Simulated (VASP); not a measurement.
# GaP (F-43m) in VASP: further runs, part 2 of 3

VASP 6.6.1.

## (3) Single point, r2SCAN

Input file POSCAR:

```
GaP
1.0
    0.0000000000      2.7257904654      2.7257904654
    2.7257904654      0.0000000000      2.7257904654
    2.7257904654      2.7257904654      0.0000000000
Ga P
1 1
Direct
    0.0000000000      0.0000000000      0.0000000000
    0.2500000000      0.2500000000      0.2500000000
```

Input file INCAR.step1:

```
SYSTEM = GaP
ALGO = Normal
EDIFF = 1E-5
ENCUT = 550
GGA = PE
GGA_COMPAT = .False.
ISMEAR = 0
LASPH = .True.
LCHARG = .False.
LREAL = .False.
LWAVE = .True.
NBANDS = 16
NELM = 120
PREC = Accurate
SIGMA = 0.01
```

Input file INCAR.step2:

```
SYSTEM = GaP
ALGO = Normal
EDIFF = 1E-6
ENCUT = 550
GGA_COMPAT = .False.
ISIF = 2
ISMEAR = 0
ISTART = 1
LASPH = .True.
LCHARG = .False.
LMIXTAU = .True.
LREAL = .False.
LWAVE = .False.
METAGGA = R2SCAN
NBANDS = 16
NELM = 120
PREC = Accurate
SIGMA = 0.01
```

Input file KPOINTS:

```
k-points
0
Gamma
  6 6 6
  0 0 0
```

Potentials or basis: VASP PAW PBE potentials, release 64 (Ga_d, P).

Launch:

```console
cat potpaw_PBE.64/Ga_d/POTCAR potpaw_PBE.64/P/POTCAR > POTCAR
cp INCAR.step1 INCAR
mpirun -np 1 vasp_std > vasp.out
cp INCAR.step2 INCAR
mpirun -np 1 vasp_std > vasp.out
```

OUTCAR:

```text
SYSTEM = GaP
   EDIFF = 1E-6
   ENCUT = 550
   ISIF = 2
   ISMEAR = 0
   ISTART = 1
   LASPH = .True.
   LREAL = .False.
   METAGGA = R2SCAN
   NELM = 120
   PREC = Accurate

 ion  position               nearest neighbor table
   1  0.000  0.000  0.000-   2 2.36   2 2.36   2 2.36   2 2.36
   2  0.250  0.250  0.250-   1 2.36   1 2.36   1 2.36   1 2.36

  LATTYP: Found a face centered cubic cell.
 ALAT       =     5.4515809308

  Lattice vectors:

 A1 = (   0.0000000000,   2.7257904654,   2.7257904654)
 A2 = (   2.7257904654,   0.0000000000,   2.7257904654)
 A3 = (   2.7257904654,   2.7257904654,   0.0000000000)

Analysis of symmetry for initial positions (statically):
=====================================================================
 Subroutine PRICEL returns:
 Original cell was already a primitive cell.

 Routine SETGRP: Setting up the symmetry group for a
 face centered cubic supercell.

 Subroutine GETGRP returns: Found 24 space group operations
 (whereof 24 operations were pure point group operations)
 out of a pool of 48 trial point group operations.

The static configuration has the point symmetry T_d .

Analysis of symmetry for dynamics (positions and initial velocities):
=====================================================================
 Subroutine PRICEL returns:
 Original cell was already a primitive cell.

 Routine SETGRP: Setting up the symmetry group for a
 face centered cubic supercell.

 Subroutine GETGRP returns: Found 24 space group operations
 (whereof 24 operations were pure point group operations)
 out of a pool of 48 trial point group operations.

The dynamic configuration has the point symmetry T_d .

 Subroutine INISYM returns: Found 24 space group operations
 (whereof 24 operations are pure point group operations),
 and found     1 'primitive' translations

----------------------------------------------------------------------------------------

                                     Primitive cell

  volume of cell :      40.5049

  direct lattice vectors                    reciprocal lattice vectors
     0.000000000  2.725790465  2.725790465    -0.183433028  0.183433028  0.183433028
     2.725790465  0.000000000  2.725790465     0.183433028 -0.183433028  0.183433028
     2.725790465  2.725790465  0.000000000     0.183433028  0.183433028 -0.183433028

  length of vectors
     3.854849844  3.854849844  3.854849844     0.317715325  0.317715325  0.317715325

  position of ions in fractional coordinates (direct lattice)
     0.000000000  0.000000000  0.000000000
     0.250000000  0.250000000  0.250000000

  ion indices of the primitive-cell ions
   primitive index   ion index
                 1           1
                 2           2

----------------------------------------------------------------------------------------

 KPOINTS: k-points

Automatic generation of k-mesh.
 Grid dimensions read from file:
 generate k-points for:    6    6    6

 Generating k-lattice:

  Cartesian coordinates                     Fractional coordinates (reciprocal lattice)
    -0.030572171  0.030572171  0.030572171     0.166666667  0.000000000  0.000000000
     0.030572171 -0.030572171  0.030572171     0.000000000  0.166666667  0.000000000
     0.030572171  0.030572171 -0.030572171     0.000000000  0.000000000  0.166666667

  Length of vectors
     0.052952554  0.052952554  0.052952554

  Shift w.r.t. Gamma in fractional coordinates (k-lattice)
     0.000000000  0.000000000  0.000000000

 Subroutine IBZKPT returns following result:
 ===========================================

 Found     16 irreducible k-points:

 Following reciprocal coordinates:
            Coordinates               Weight
  0.000000  0.000000  0.000000      1.000000
  0.166667  0.000000  0.000000      8.000000
  0.333333  0.000000  0.000000      8.000000
  0.500000  0.000000  0.000000      4.000000
  0.166667  0.166667  0.000000      6.000000
  0.333333  0.166667  0.000000     24.000000
[... 8 lines left out ...]
 -0.333333  0.333333  0.166667     24.000000
 -0.333333  0.500000  0.166667     12.000000
   k-points           NKPTS =     16   k-points in BZ     NKDIM =     16   number of bands    NBANDS=     16
   number of dos      NEDOS =    301   number of ions     NIONS =      2
   total plane-waves  NPLWV =  27000
   dimension x,y,z NGX =    30 NGY =   30 NGZ =   30
   dimension x,y,z NGXF=    60 NGYF=   60 NGZF=   60
   ions per type =               1   1
   NGX,Y,Z   is equivalent  to a cutoff of  12.94, 12.94, 12.94 a.u.
   NGXF,Y,Z  is equivalent  to a cutoff of  25.88, 25.88, 25.88 a.u.
 SYSTEM =  GaP
   PREC   = accura    normal or accurate (medium, high low for compatibility)
   ISTART =      1    job   : 0-new  1-cont  2-samecut
   ICHARG =      0    charge: 1-file 2-atom 10-const
   ISPIN  =      1    spin polarized calculation?
   LNONCOLLINEAR =      F non collinear calculations
   LSORBIT =      F    spin-orbit coupling
   LASPH  =      T    aspherical Exc in radial PAW
   ENCUT  =  550.0 eV  40.42 Ry    6.36 a.u.   7.37  7.37  7.37*2*pi/ulx,y,z
   NELM   =    120;   NELMIN=  2; NELMDL=  0     # of ELM steps
   EDIFF  = 0.1E-05   stopping-criterion for ELM
   LREAL  =      F    real-space projection
   EDIFFG = 0.1E-04   stopping-criterion for IOM
   NSW    =      0    number of steps for IOM
   IBRION =     -1    ionic relax: 0-MD 1-quasi-New 2-CG
   NFREE  =      0    steps in history (QN), initial steepest desc. (CG)
   ISIF   =      2    stress and relaxation
   ISYM   =      2    0-nonsym 1-usesym 2-fastsym
   POTIM  = 0.5000    time-step for ionic-motion
   TEBEG  =    0.0;   TEEND  =   0.0 temperature during run
   PSTRESS=    0.0 pullay stress
   NELECT =      18.0000    total number of electrons
   NUPDOWN=      -1.0000    fix difference up-down
   EMIN   =  10.00;   EMAX   =-10.00  energy-range for DOS
   EFERMI =   0.00;   METHOD = LEGACY
   ISMEAR =     0;   SIGMA  =   0.01  broadening in eV -4-tet -1-fermi 0-gaus
   EFERMI_NEDOS =   21; number of points for ismear=-14 and -15
   IALGO  =     38    algorithm
   IMIX   =      4    mixing-type and parameters
     AMIX     =   0.40;   BMIX     =  1.00
     AMIX_MAG =   1.60;   BMIX_MAG =  1.00
  volume/ion in A,a.u.               =      20.25       136.67
  Fermi-wavevector in a.u.,A,eV,Ry     =   1.249290  2.360815 21.234953  1.560725
  Thomas-Fermi vector in A             =   2.383337
   LORBIT       =      0    0 simple, 1 ext, 2 COOP (PROOUT), +10 PAW based schemes
   METAGGA = R2SCAN    functional components
   LHFCALC =     F    Hartree Fock is set to
   AEXX    =    0.0000 exact exchange contribution
   IVDW    =     0    specifies the selected vdW correction
   LEPSILON=     F    determine dielectric tensor
   LRPA    =     F    only Hartree local field effects (RPA)
 non-spin polarized calculation
 Gauss-broadening in eV      SIGMA  =   0.01
  energy-cutoff  :      550.00
  volume of cell :       40.50
 maximum number of plane-waves:      1243
 NGX is ok and might be reduce to    30

 number of electron      17.9999989 magnetization

 Free energy of the ion-electron system (eV)
  ---------------------------------------------------
  ext. energy  EPLUGINS =         0.00000000
  ---------------------------------------------------
  free energy    TOTEN  =       -21.45094823 eV

  energy without entropy =      -21.45094823  energy(sigma->0) =      -21.45094823

 E-fermi :   4.5088     XC(G=0): -10.5438

 val. band max:        4.4612149874   @ k =   0.0000   0.0000   0.0000
 cond. band min:       6.3715305932   @ k =   0.5000   0.5000   0.0000
 fundamental gap:      1.9103156058
 Fermi energy:         4.5088354610

 k-point     1 :       0.0000    0.0000    0.0000
  band No.  band energies     occupation
      1     -10.5334      2.00000
      2     -10.5334      2.00000
      3     -10.5334      2.00000
      4     -10.4200      2.00000
      5     -10.4200      2.00000
      6      -8.5560      2.00000
[... 8 lines left out ...]
     15      14.7306      0.00000
     16      14.7306      0.00000
[... 267 lines left out ...]
 k-point    16 :      -0.3333    0.5000    0.1667
  band No.  band energies     occupation
      1     -10.6498      2.00000
      2     -10.4833      2.00000
      3     -10.4678      2.00000
      4     -10.4424      2.00000
      5     -10.4058      2.00000
      6      -5.3906      2.00000
[... 8 lines left out ...]
     15      17.0392      0.00000
     16      18.8436      0.00000

------------------------ aborting loop because EDIFF is reached ----------------------------------------

  FORCE on cell =-STRESS in cart. coord.  units (eV):
  Direction    XX          YY          ZZ          XY          YZ          ZX
  --------------------------------------------------------------------------------------
  -------------------------------------------------------------------------------------
  Total       -0.0112661     -0.0112661     -0.0112661      0.0000000      0.0000000     -0.0000000
  in kB       -0.4456320     -0.4456320     -0.4456320      0.0000000      0.0000000     -0.0000000
  external PRESSURE =      -0.4456320 kB  Pullay stress =       0.0000000 kB

 VOLUME and BASIS-vectors are now :
 -----------------------------------------------------------------------------
  energy-cutoff  :      550.00
  volume of cell :       40.50
      direct lattice vectors                 reciprocal lattice vectors
     0.000000000  2.725790465  2.725790465    -0.183433028  0.183433028  0.183433028
     2.725790465  0.000000000  2.725790465     0.183433028 -0.183433028  0.183433028
     2.725790465  2.725790465  0.000000000     0.183433028  0.183433028 -0.183433028

 POSITION                                       TOTAL-FORCE (eV/Angst)
 -----------------------------------------------------------------------------------
      0.00000      0.00000      0.00000        -0.000000     -0.000000      0.000000
      1.36290      1.36290      1.36290         0.000000      0.000000     -0.000000
 -----------------------------------------------------------------------------------
    total drift:                               -0.000002     -0.000002     -0.000002

  FREE ENERGIE OF THE ION-ELECTRON SYSTEM (eV)
  ---------------------------------------------------
  free  energy   TOTEN  =       -21.4509482307 eV

  energy  without entropy=      -21.4509482307  energy(sigma->0) =      -21.45094823
```

Wall time 59 s (1 thread of Intel Xeon (Emerald Rapids), shared host); peak memory 0.17 GiB.

What came out:

* Free energy: -21.4509 eV
* Pressure: 0.0 GPa
* Band gap on the k mesh: 1.91 eV (least direct gap 2.34 eV)

Levels at points of the mesh, in eV from the valence-band top:
| k point | band 6 | band 7 | band 8 | band 9 | band 10 | band 11 | band 12 | band 13 |
| --- | --- | --- | --- | --- | --- | --- | --- | --- |
| (0.00, 0.00, 0.00) | -13.02 | 0.00 | 0.00 | 0.00 | 2.34 | 4.19 | 4.19 | 4.19 |
| (0.50, 0.00, 0.00) | -10.86 | -6.84 | -1.17 | -1.17 | 2.04 | 5.05 | 5.05 | 8.83 |
| (0.50, 0.50, 0.00) | -9.92 | -6.96 | -2.80 | -2.80 | 1.91 | 2.10 | 11.35 | 11.35 |

Caveat: the PAW data sets were made with another functional, which shifts forces and pressure a little.

[end of part 2 of 3]
